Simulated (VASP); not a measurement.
A run of VASP 6.6.1 is set up as follows.

Contents of INCAR:

```
SYSTEM = CsI
PREC = Accurate
ENCUT = 500
EDIFF = 1E-6
ISMEAR = 0
SIGMA = 0.01
LREAL = .False.
LASPH = .True.
NELM = 120
ALGO = Normal
ISIF = 2
LWAVE = .False.
LCHARG = .False.
NBANDS = 15
GGA_COMPAT = .False.
```

Contents of KPOINTS:

```
Automatic mesh
0
Gamma
  6 6 6
  0 0 0
```

The input POSCAR:

```
CsI
1.0
    4.4017060310      0.0000000000      0.0000000000
    0.0000000000      4.4017060310      0.0000000000
    0.0000000000      0.0000000000      4.4017060310
Cs I
1 1
Direct
   -0.0022718464     -0.0022718464     -0.0022718464
    0.5000000000      0.5000000000      0.5000000000
```

Potentials or basis: VASP PAW LDA potentials, release 64 (Cs_sv, I).

Launch:

```console
$ cat potpaw_LDA.64/Cs_sv/POTCAR potpaw_LDA.64/I/POTCAR > POTCAR
$ mpirun -np 1 vasp_std > vasp.out
```

Problem. Estimate the pressure.

Solution. 0.1 GPa.

Problem. Predict the largest force.

Solution. 0.020 eV/Å.

Forces on the atoms (eV/Å):
```
Cs   0.011  0.011  0.011
I   -0.011 -0.011 -0.011
```

Caveat: the cell differs from its parent crystal (-0.01, -0.01] A).

Timing: the LDA single point behind this (2 atoms in its input) took 26 s of wall time on one MPI rank of Intel Xeon 8259CL. The host was shared with other jobs, which can slow a run.
